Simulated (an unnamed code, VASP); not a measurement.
**Two plane-wave programs on Ga2HN2**

INCAR

```
SYSTEM = Ga2HN2
PREC = Accurate
ENCUT = 520
EDIFF = 1E-6
ISMEAR = 0
SIGMA = 0.05
LREAL = .FALSE.
LASPH = .TRUE.
NELM = 120
ALGO = Normal
ISIF = 2
LWAVE = .FALSE.
LCHARG = .FALSE.
LDIPOL = .TRUE.
IDIPOL = 3
DIPOL = 0.5 0.5 0.231
GGA = PE
IVDW = 12
NBANDS = 48
GGA_COMPAT = .FALSE.
NELMDL = -8
```

KPOINTS

```
Automatic mesh
0
G
  6 6 1
  0 0 0
```

POSCAR

```
Ga2HN2
1.0
    6.4131457415     -0.0000000001      0.0000000000
   -3.2065728707      5.5539471303      0.0000000000
    0.0000000000      0.0000000000     18.0000000000
Ga N H
4 4 2
Direct
    0.1666666667      0.3333333333      0.2222222222
    0.1666666667      0.8333333333      0.2222222222
    0.6666666667      0.3333333333      0.2222222222
    0.6666666667      0.8333333333      0.2222222222
    0.3333333333      0.1666666667      0.2222222222
    0.3333333333      0.6666666667      0.2222222222
    0.8333333333      0.1666666667      0.2222222222
    0.8333333333      0.6666666667      0.2222222222
    0.9242514125      0.9242515048      0.2650000000
    0.5757485875      0.5757484952      0.2650000000
```

Input for the unnamed code:

```yaml
crystal:
  lattice:
    - [6.4131457415, -1.0e-10, 0.0]
    - [-3.2065728707, 5.5539471303, 0.0]
    - [0.0, 0.0, 18.0]
  atoms:
    - { symbol: Ga, position: [0.1666666667, 0.3333333333, 0.2222222222] }
    - { symbol: Ga, position: [0.1666666667, 0.8333333333, 0.2222222222] }
    - { symbol: Ga, position: [0.6666666667, 0.3333333333, 0.2222222222] }
    - { symbol: Ga, position: [0.6666666667, 0.8333333333, 0.2222222222] }
    - { symbol: "N", position: [0.3333333333, 0.1666666667, 0.2222222222] }
    - { symbol: "N", position: [0.3333333333, 0.6666666667, 0.2222222222] }
    - { symbol: "N", position: [0.8333333333, 0.1666666667, 0.2222222222] }
    - { symbol: "N", position: [0.8333333333, 0.6666666667, 0.2222222222] }
    - { symbol: H, position: [0.9242514125, 0.9242515048, 0.265] }
    - { symbol: H, position: [0.5757485875, 0.5757484952, 0.265] }
basis:
  ecutwfc: 420
kpoints:
  mp_grid: { grid: [6, 6, 1] }
hamiltonian:
  xc: pbe
  pseudopotentials: { kind: paw, paw: { folder: soft_1 } }
  dispersion: d3bj
scf:
  occupations: { method: gaussian, width: 0.05 }
output:
  forces: true
  eigenvalues: true
efield:
  axis: 3
  dipole_correction: true
  ramp_width: 0.04
```

Alike in both runs: task single point; functional PBE; dispersion D3(BJ); k mesh 6 × 6 × 1; occupations gaussian, width 0.05 eV; no spin polarisation.

|  | VASP | unnamed code |
| --- | --- | --- |
| version | VASP 6.6.1 | unnamed code |
| potentials or method | VASP PAW PBE potentials, release 64 (Ga_d, N, H) | scalar-relativistic, plane waves, PAW |
| plane-wave cutoff (eV) | 520 | 420 |
| valence electrons in the cell | 74 | 74 |

|  | VASP | unnamed code | unnamed code less VASP |
| --- | --- | --- | --- |
| gap on the k mesh at the Fermi level (eV) | none | none | - |
| rms of the force components (eV/Å) | 0.876 | 0.873 | -0.0034 |

Atom by atom the forces differ by 0.005 eV/Å (rms over components). A gap of «none» marks a metal or a gap that the smearing closes. The unnamed code's warnings: structure snapped to symmetry.

Run times:

- unnamed code: 27 s of wall time on 1 thread of an Intel Xeon 6975P-C (Granite Rapids), started by `dft run input.yaml --threads 1 --pin off --max-ram 3072MiB --backend cpu --events-out ev --progress --plain --runs-dir out`.

Each run was timed once on a shared host, so it is rough. A run may also have computed things that aren't shown. The unnamed code was a development build.
